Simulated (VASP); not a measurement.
# Si3B (P6mm) in VASP: relaxation of cell and atoms with PBE

Aim: the relaxation of cell and atoms of Si3B with PBE.

All numbers are computed with VASP 6.6.1; they aren't measurements. Logs are shortened: lines on timing, memory, paths and dates and some standing lists are left out, and cuts for length are marked.

### Step 1. The cell of the first run

Symmetry: P6mm, No. 183, hexagonal system. Conventional cell: a = 3.512 Å, b = 3.512 Å, c = 5.072 Å, α = 90.00°, β = 90.00°, γ = 120.00°. Si (site symmetry 2mm) has 4 Si at 1.76 Å and 2 B at 1.77 Å within 2.3 Å. Within 2.3 Å of B (site symmetry 6mm) lie 6 Si at 1.77 Å.

The cell was generated, and may not be a known phase.

### Step 2. Relaxation of cell and atoms, PBE

File INCAR:

```
SYSTEM = Si3B
PREC     = Accurate       ! precision mode
ENCUT    = 500            ! plane-wave cutoff, eV
EDIFF    = 1E-7           ! SCF threshold, eV
ISMEAR   = 0              ! smearing method
SIGMA    = 0.2            ! smearing width, eV
LREAL    = .FALSE.        ! projectors in reciprocal space
LASPH    = .TRUE.         ! aspherical terms in the spheres
NELM     = 120            ! most SCF steps
ALGO     = Normal         ! electronic algorithm
ISIF     = 3              ! what is computed and relaxed
LWAVE    = .FALSE.        ! write WAVECAR
LCHARG   = .FALSE.        ! write CHGCAR
GGA      = PE             ! functional
IBRION   = 2              ! ionic algorithm
NSW      = 36             ! ionic steps
EDIFFG   = -0.08          ! ionic threshold
GGA_COMPAT= .FALSE.      
NELMIN   = 4
```

File KPOINTS:

```
Automatic mesh
0
G
  6 6 4
  0 0 0
```

File POSCAR:

```
Si3B
1.0
    3.5121849000      0.0000000000      0.0000000000
   -1.7560924500      3.0416413500      0.0000000000
    0.0000000000      0.0000000000      5.0719578100
Si B
3 1
Direct
    0.5000000000      0.0000000000      0.0613490200
    0.0000000000      0.5000000000      0.0613490200
    0.5000000000      0.5000000000      0.0613490200
    0.0000000000      0.0000000000      0.0257278600
```

Potentials or basis: VASP PAW PBE potentials, release 64 (Si, B).

The run is started by

```sh
$ cat potpaw_PBE.64/Si/POTCAR potpaw_PBE.64/B/POTCAR > POTCAR
$ mpirun -np 1 vasp_std > vasp.out
```

OUTCAR:

```text
SYSTEM = Si3B
   PREC = Accurate
   ENCUT = 500
   EDIFF = 1E-7
   ISMEAR = 0
   LREAL = .FALSE.
   LASPH = .TRUE.
   NELM = 120
   ISIF = 3
   GGA = PE
   IBRION = 2
   NSW = 36
   EDIFFG = -0.08
   NELMIN = 4

 ion  position               nearest neighbor table
   1  0.500  0.000  0.061-   2 1.76   3 1.76   3 1.76   2 1.76   4 1.77   4 1.77   2 3.04   2 3.04
                             3 3.04   3 3.04
   2  0.000  0.500  0.061-   3 1.76   3 1.76   1 1.76   1 1.76   4 1.77   4 1.77   1 3.04   1 3.04
                             3 3.04   3 3.04
   3  0.500  0.500  0.061-   2 1.76   2 1.76   1 1.76   1 1.76   4 1.77   4 1.77   1 3.04   1 3.04
                             2 3.04   2 3.04
   4  0.000  0.000  0.026-   1 1.77   1 1.77   3 1.77   2 1.77   2 1.77   3 1.77

  LATTYP: Found a hexagonal cell.
 ALAT       =     3.5121849000
 C/A-ratio  =     1.4441033016

  Lattice vectors:

 A1 = (   3.5121849000,   0.0000000000,   0.0000000000)
 A2 = (  -1.7560924500,   3.0416413500,   0.0000000000)
 A3 = (   0.0000000000,   0.0000000000,   5.0719578100)

Analysis of symmetry for initial positions (statically):
=====================================================================
 Subroutine PRICEL returns:
 Original cell was already a primitive cell.

 Routine SETGRP: Setting up the symmetry group for a
 hexagonal supercell.

 Subroutine GETGRP returns: Found 12 space group operations
 (whereof 12 operations were pure point group operations)
 out of a pool of 24 trial point group operations.

The static configuration has the point symmetry C_6v.

Analysis of symmetry for dynamics (positions and initial velocities):
=====================================================================
 Subroutine PRICEL returns:
 Original cell was already a primitive cell.

 Routine SETGRP: Setting up the symmetry group for a
 hexagonal supercell.

 Subroutine GETGRP returns: Found 12 space group operations
 (whereof 12 operations were pure point group operations)
 out of a pool of 24 trial point group operations.

The dynamic configuration has the point symmetry C_6v.

 Subroutine INISYM returns: Found 12 space group operations
 (whereof 12 operations are pure point group operations),
 and found     1 'primitive' translations

----------------------------------------------------------------------------------------

                                     Primitive cell

  volume of cell :      54.1827

  direct lattice vectors                    reciprocal lattice vectors
     3.512184900  0.000000000  0.000000000     0.284723051  0.164384930  0.000000000
    -1.756092450  3.041641350  0.000000000     0.000000000  0.328769860  0.000000000
     0.000000000  0.000000000  5.071957810     0.000000000  0.000000000  0.197162523

  length of vectors
     3.512184900  3.512184903  5.071957810     0.328769860  0.328769860  0.197162523

  position of ions in fractional coordinates (direct lattice)
     0.500000000  0.000000000  0.061349020
     0.000000000  0.500000000  0.061349020
     0.500000000  0.500000000  0.061349020
     0.000000000  0.000000000  0.025727860

  ion indices of the primitive-cell ions
   primitive index   ion index
                 1           1
                 2           2
                 3           3
                 4           4

----------------------------------------------------------------------------------------

 KPOINTS: Automatic mesh

Automatic generation of k-mesh.
 Grid dimensions read from file:
 generate k-points for:    6    6    4

 Generating k-lattice:

  Cartesian coordinates                     Fractional coordinates (reciprocal lattice)
     0.047453842  0.027397488  0.000000000     0.166666667  0.000000000  0.000000000
     0.000000000  0.054794977  0.000000000     0.000000000  0.166666667  0.000000000
     0.000000000  0.000000000  0.049290631     0.000000000  0.000000000  0.250000000

  Length of vectors
     0.054794977  0.054794977  0.049290631

  Shift w.r.t. Gamma in fractional coordinates (k-lattice)
     0.000000000  0.000000000  0.000000000

 Subroutine IBZKPT returns following result:
 ===========================================

 Found     21 irreducible k-points:

 Following reciprocal coordinates:
            Coordinates               Weight
  0.000000  0.000000  0.000000      1.000000
  0.166667  0.000000  0.000000      6.000000
  0.333333 -0.000000  0.000000      6.000000
  0.500000 -0.000000  0.000000      3.000000
  0.166667  0.166667  0.000000      6.000000
  0.333333  0.166667  0.000000     12.000000
[... 13 lines left out ...]
  0.333333  0.166667  0.500000     12.000000
  0.333333  0.333333  0.500000      2.000000
   k-points           NKPTS =     21   k-points in BZ     NKDIM =     21   number of bands    NBANDS=     11
   number of dos      NEDOS =    301   number of ions     NIONS =      4
   total plane-waves  NPLWV =  31360
   dimension x,y,z NGX =    28 NGY =   28 NGZ =   40
   dimension x,y,z NGXF=    56 NGYF=   56 NGZF=   80
   ions per type =               3   1
   NGX,Y,Z   is equivalent  to a cutoff of  13.25, 13.25, 13.11 a.u.
   NGXF,Y,Z  is equivalent  to a cutoff of  26.51, 26.51, 26.22 a.u.
 SYSTEM =  Si3B
   PREC   = accura    normal or accurate (medium, high low for compatibility)
   ISTART =      0    job   : 0-new  1-cont  2-samecut
   ICHARG =      2    charge: 1-file 2-atom 10-const
   ISPIN  =      1    spin polarized calculation?
   LNONCOLLINEAR =      F non collinear calculations
   LSORBIT =      F    spin-orbit coupling
   LASPH  =      T    aspherical Exc in radial PAW
   ENCUT  =  500.0 eV  36.75 Ry    6.06 a.u.   6.40  6.40  9.25*2*pi/ulx,y,z
   NELM   =    120;   NELMIN=  4; NELMDL= -5     # of ELM steps
   EDIFF  = 0.1E-06   stopping-criterion for ELM
   LREAL  =      F    real-space projection
   EDIFFG = -.8E-01   stopping-criterion for IOM
   NSW    =     36    number of steps for IOM
   IBRION =      2    ionic relax: 0-MD 1-quasi-New 2-CG
   NFREE  =      1    steps in history (QN), initial steepest desc. (CG)
   ISIF   =      3    stress and relaxation
   ISYM   =      2    0-nonsym 1-usesym 2-fastsym
   POTIM  = 0.5000    time-step for ionic-motion
   TEBEG  =    0.0;   TEEND  =   0.0 temperature during run
   PSTRESS=    0.0 pullay stress
   NELECT =      15.0000    total number of electrons
   NUPDOWN=      -1.0000    fix difference up-down
   EMIN   =  10.00;   EMAX   =-10.00  energy-range for DOS
   EFERMI =   0.00;   METHOD = LEGACY
   ISMEAR =     0;   SIGMA  =   0.20  broadening in eV -4-tet -1-fermi 0-gaus
   EFERMI_NEDOS =   21; number of points for ismear=-14 and -15
   IALGO  =     38    algorithm
   IMIX   =      4    mixing-type and parameters
     AMIX     =   0.40;   BMIX     =  1.00
     AMIX_MAG =   1.60;   BMIX_MAG =  1.00
  volume/ion in A,a.u.               =      13.55        91.41
  Fermi-wavevector in a.u.,A,eV,Ry     =   1.066968  2.016278 15.489167  1.138422
  Thomas-Fermi vector in A             =   2.202570
   LORBIT       =      0    0 simple, 1 ext, 2 COOP (PROOUT), +10 PAW based schemes
   GGA     = PE    functional components
   LHFCALC =     F    Hartree Fock is set to
   AEXX    =    0.0000 exact exchange contribution
   IVDW    =     0    specifies the selected vdW correction
   LEPSILON=     F    determine dielectric tensor
   LRPA    =     F    only Hartree local field effects (RPA)
 conjugate gradient relaxation of ions
 non-spin polarized calculation
 Gauss-broadening in eV      SIGMA  =   0.20
  energy-cutoff  :      500.00
  volume of cell :       54.18
 maximum number of plane-waves:      1391
 NGX is ok and might be reduce to    28

--------------------------------------- Ionic step        1  -------------------------------------------

 number of electron      14.9999999 magnetization

 Free energy of the ion-electron system (eV)
  ---------------------------------------------------
  ext. energy  EPLUGINS =         0.00000000
  ---------------------------------------------------
  free energy    TOTEN  =         3.64039494 eV

  energy without entropy =        3.67699285  energy(sigma->0) =        3.65869389

------------------------ aborting loop because EDIFF is reached ----------------------------------------

  FORCE on cell =-STRESS in cart. coord.  units (eV):
  Direction    XX          YY          ZZ          XY          YZ          ZX
  --------------------------------------------------------------------------------------
  -------------------------------------------------------------------------------------
  Total       98.6855701     98.6855704      0.0394376     -0.0000000      0.0000000      0.0000000
  in kB     2918.1205530   2918.1205603      1.1661662     -0.0000000      0.0000000      0.0000000
  external PRESSURE =    1945.8024265 kB  Pullay stress =       0.0000000 kB
[... 95 lines left out ...]
  FREE ENERGIE OF THE ION-ELECTRON SYSTEM (eV)
  ---------------------------------------------------
  free  energy   TOTEN  =        -8.3624646542 eV

  energy  without entropy=       -8.2669701134  energy(sigma->0) =       -8.31471738

 E-fermi :  -0.7471     XC(G=0):  -6.0009

 val. band max:       -0.7955023546   @ k =   0.3333   0.1667   0.5000
 cond. band min:      -0.7447529743   @ k =   0.3333   0.3333   0.2500
 fundamental gap:      0.0507493803
 Fermi energy:        -0.7471068262

 k-point     1 :       0.0000    0.0000    0.0000
  band No.  band energies     occupation
      1      -8.6233      2.00000
      2      -6.3595      2.00000
      3      -6.3595      2.00000
      4      -5.5372      2.00000
      5      -3.0325      2.00000
      6      -2.4457      2.00000
      7      -2.4457      2.00000
      8      -1.0872      1.98381
      9       0.7363      0.00000
     10       0.7771      0.00000
     11       0.7827      0.00000
[... 267 lines left out ...]
 k-point    21 :       0.3333    0.3333    0.5000
  band No.  band energies     occupation
      1      -7.5998      2.00000
      2      -7.5998      2.00000
      3      -6.8638      2.00000
      4      -5.4516      2.00000
      5      -1.3648      1.99999
      6      -1.3648      1.99999
      7      -1.1387      1.99437
      8      -1.1387      1.99437
      9      -0.7125      0.80683
     10       0.0701      0.00000
     11       0.2885      0.00000

 E-fermi :   4.0748     XC(G=0):  -8.1072

 val. band max:        3.9468555314   @ k =   0.3333   0.1667   0.2500
 cond. band min:       4.1636965755   @ k =   0.3333   0.1667   0.0000
 fundamental gap:      0.2168410441
 Fermi energy:         4.0748432760

 k-point     1 :       0.0000    0.0000    0.0000
  band No.  band energies     occupation
      1     -10.4707      2.00000
      2      -2.8515      2.00000
      3      -2.0311      2.00000
      4      -2.0311      2.00000
      5      -0.9908      2.00000
      6       0.2626      2.00000
      7       0.8755      2.00000
      8       0.8755      2.00000
      9       5.3333      0.00000
     10       7.6005      0.00000
     11       8.3684      0.00000
[... 267 lines left out ...]
 k-point    21 :       0.3333    0.3333    0.5000
  band No.  band energies     occupation
      1      -7.5447      2.00000
      2      -7.5447      2.00000
      3      -6.5789      2.00000
      4       0.6994      2.00000
      5       0.6994      2.00000
      6       1.7963      2.00000
      7       1.7963      2.00000
      8       2.1165      2.00000
      9       5.6121      0.00000
     10       9.5650      0.00000
     11       9.7453      0.00000

[... ionic steps 4 to 12 ...]

--------------------------------------- Ionic step       13  -------------------------------------------

 number of electron      15.0000004 magnetization

------------------------ aborting loop because EDIFF is reached ----------------------------------------

  FORCE on cell =-STRESS in cart. coord.  units (eV):
  Direction    XX          YY          ZZ          XY          YZ          ZX
  --------------------------------------------------------------------------------------
  -------------------------------------------------------------------------------------
  Total       -0.4321839     -0.4321839     -0.2033538      0.0000000     -0.0000000      0.0000000
  in kB       -7.3615632     -7.3615632     -3.4638071      0.0000000     -0.0000000      0.0000000
  external PRESSURE =      -6.0623111 kB  Pullay stress =       0.0000000 kB
[... 61 lines left out ...]
  energy  without entropy=      -17.7770750442  energy(sigma->0) =      -17.80704239

--------------------------------------- Ionic step       15  -------------------------------------------

 number of electron      15.0000004 magnetization

 Free energy of the ion-electron system (eV)
  ---------------------------------------------------
  ext. energy  EPLUGINS =         0.00000000
  ---------------------------------------------------
  free energy    TOTEN  =       -17.83956080 eV

  energy without entropy =      -17.78058858  energy(sigma->0) =      -17.81007469

 E-fermi :   3.2281     XC(G=0):  -7.9230

 val. band max:        3.1738502020   @ k =   0.1667   0.1667   0.5000
 cond. band min:       3.3121318072   @ k =   0.1667   0.1667   0.0000
 fundamental gap:      0.1382816052
 Fermi energy:         3.2280845543

 k-point     1 :       0.0000    0.0000    0.0000
  band No.  band energies     occupation
      1      -9.9041      2.00000
      2      -2.9533      2.00000
      3      -2.0903      2.00000
      4      -2.0903      2.00000
      5      -0.7086      2.00000
      6      -0.6396      2.00000
      7      -0.5056      2.00000
      8      -0.5056      2.00000
      9       5.1956      0.00000
     10       6.2277      0.00000
     11       6.8712      0.00000
[... 309 lines left out ...]
  FREE ENERGIE OF THE ION-ELECTRON SYSTEM (eV)
  ---------------------------------------------------
  free  energy   TOTEN  =       -17.8395608034 eV

  energy  without entropy=      -17.7805885764  energy(sigma->0) =      -17.81007469

 reached required accuracy - stopping structural energy minimisation
```

Wall time 4 min (1 thread of Intel Xeon 8481C, shared host); peak memory 0.17 GiB.

What came out:

| Item | Value |
| --- | --- |
| Free energy | -17.8396 eV |
| Relaxed volume | 23.25 Å³/atom |
| Relaxed cell | a = 4.662 Å, b = 4.662 Å, c = 4.942 Å, α = 90.00°, β = 90.00°, γ = 120.00° |
| Space group after relaxing (to 0.1 Å) | P6/mmm (No. 191) |
| Energy gained by relaxing | 5370.0 meV/atom |
| Ionic steps | 15 |
| Pressure after relaxing | -0.1 GPa |
| Largest force after relaxing | 0.032 eV/Å |
| Band gap on the k mesh | zero (an odd number of electrons rules out a gap without spin polarisation) |

Forces in eV/Å, atoms in the order of the input:
```
Si   0.000  0.000  0.011
Si   0.000  0.000  0.011
Si   0.000  0.000  0.011
B    0.000  0.000 -0.032
```

The path:
```
step  energy change (eV)  largest force (eV/Å)  pressure (GPa)  volume (Å³)
   1              0.0000                1.1107          194.58        54.18
   2            -10.4221                0.1135           -5.44       260.04
   3            -12.0029                0.1446           -6.39       229.57
   4            -13.6287                0.1695           -7.30       202.94
   5            -20.4446                0.2853           -8.22       116.70
   6            -20.6359                0.6080           16.22        82.48
   7            -21.3016                0.5366           -3.70       101.93
   8            -21.4123                0.5709            0.12        95.02
   9            -21.4125                0.5761           -0.40        95.95
  10            -21.4306                0.5033           -0.41        95.67
  11            -21.4680                0.2342           -0.49        94.81
  12            -21.4593                0.3497           -0.79        93.09
  13            -21.4779                0.0229           -0.61        94.06
  14            -21.4774                0.0415            0.50        91.80
  15            -21.4800                0.0318           -0.07        93.00
```

Final structure:
```
CELL_PARAMETERS angstrom
4.66170 0.00000 0.00000
-2.33085 4.03715 0.00000
0.00000 0.00000 4.94172
ATOMIC_POSITIONS crystal
Si 0.50000 0.00000 0.05195
Si 0.00000 0.50000 0.05195
Si 0.50000 0.50000 0.05195
B 0.00000 0.00000 0.05394
```

Caveat: the volume moved by over 15 % at a fixed basis, so the end points are rough; an odd number of electrons without spin polarisation forces a metal; a magnetic or distorted state may lie lower.

The gap in the log of VASP goes by the Fermi energy; the results here count the filled bands.